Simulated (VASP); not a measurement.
The system is TaRu.

```xyz
2
Lattice="3.1737 0.0000 0.0000 0.0000 3.1737 0.0000 0.0000 0.0000 3.1737" Properties=species:S:1:pos:R:3 pbc="T T T"
Ta    1.5868    1.5868    1.5868
Ru    0.0000    0.0000    0.0000
```

```yaml
Program: VASP 6.6.1
Task: relaxation of cell and atoms
Functional: LDA
Potentials_or_basis: VASP PAW LDA potentials, release 64 (Ta_pv, Ru_pv)
Cutoff: 500 eV
k_mesh: 14 × 14 × 14
Occupations: gaussian, width 0.1 eV
Spin: no spin polarisation
```

At the start: pressure -12.6 GPa; volume 15.98 Å³/atom.

Question: How do energy, volume and symmetry change on relaxing?

Answer: Over 7 steps the energy falls by 31.5 meV/atom and the volume is 15.22 Å³/atom (-4.8 %); space group Pm-3m (No. 221, to 0.1 Å) before and after.

Step by step:
```csv
step,energy change (eV),largest force (eV/Å),pressure (GPa),volume (Å³)
1,0.0000,0.0000,-12.60,31.97
2,0.5134,0.0000,53.07,26.50
3,-0.0629,0.0000,-0.78,30.51
4,-0.0631,0.0000,-0.13,30.44
5,-0.0631,0.0000,0.15,30.41
6,-0.0630,0.0000,-0.36,30.47
7,-0.0631,0.0000,0.00,30.43
```

Final structure:
```
Ta Ru
1.0
     3.12201    0.00000    0.00000
     0.00000    3.12201    0.00000
     0.00000    0.00000    3.12201
Ta Ru
1 1
Direct
  0.50000 0.50000 0.50000
  0.00000 0.00000 0.00000
```

Time and hardware: the LDA cell relaxation behind this (2 atoms in its input) took 2.9 min on one MPI rank of Intel Xeon 8481C. Launch command: `mpirun -np 1 vasp_std > vasp.out`. The host was shared, so the time is rough.
